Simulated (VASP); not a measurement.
Input of a VASP 6.6.1 run:

INCAR

```
SYSTEM = Sr
PREC     = Accurate       ! precision mode
ENCUT    = 520            ! plane-wave cutoff, eV
EDIFF    = 1E-7           ! SCF threshold, eV
ISMEAR   = 0              ! smearing method
SIGMA    = 0.15           ! smearing width, eV
LREAL    = .False.        ! projectors in reciprocal space
LASPH    = .True.         ! aspherical terms in the spheres
NELM     = 100            ! most SCF steps
ALGO     = Fast           ! electronic algorithm
ISIF     = 2              ! what is computed and relaxed
LWAVE    = .False.        ! write WAVECAR
LCHARG   = .False.        ! write CHGCAR
GGA      = PE             ! functional
NBANDS   = 17             ! bands
```

Contents of KPOINTS:

```
regular mesh
0
Gamma
  15 15 8
  0 0 0
```

Contents of POSCAR:

```
Sr
1.0
    4.4320600539      0.0000000000      0.0000000000
   -2.2160300269      3.8382765977      0.0000000000
    0.0000000000      0.0000000000      7.2833201736
Sr
2
Direct
    0.3333333333      0.6666666667      0.2500000000
    0.6666666667      0.3333333333      0.7500000000
```

Potentials or basis: VASP PAW PBE potentials, release 64 (Sr_sv).

Command:

```bash
$ cat potpaw_PBE.64/Sr_sv/POTCAR > POTCAR
$ mpirun -np 1 vasp_std > vasp.out
```

**Question.** Predict the pressure.

**Answer.** -1.1 GPa.

**Question.** Predict the band gap on the k mesh.

**Answer.** Zero (bands 10 and 11 overlap by 0.29 eV).

Run time: the PBE single point behind this (2 atoms in its input) took 3.4 min of wall time on one MPI rank of AMD EPYC 9R45 (Zen 5). The host was shared, so the time is rough.
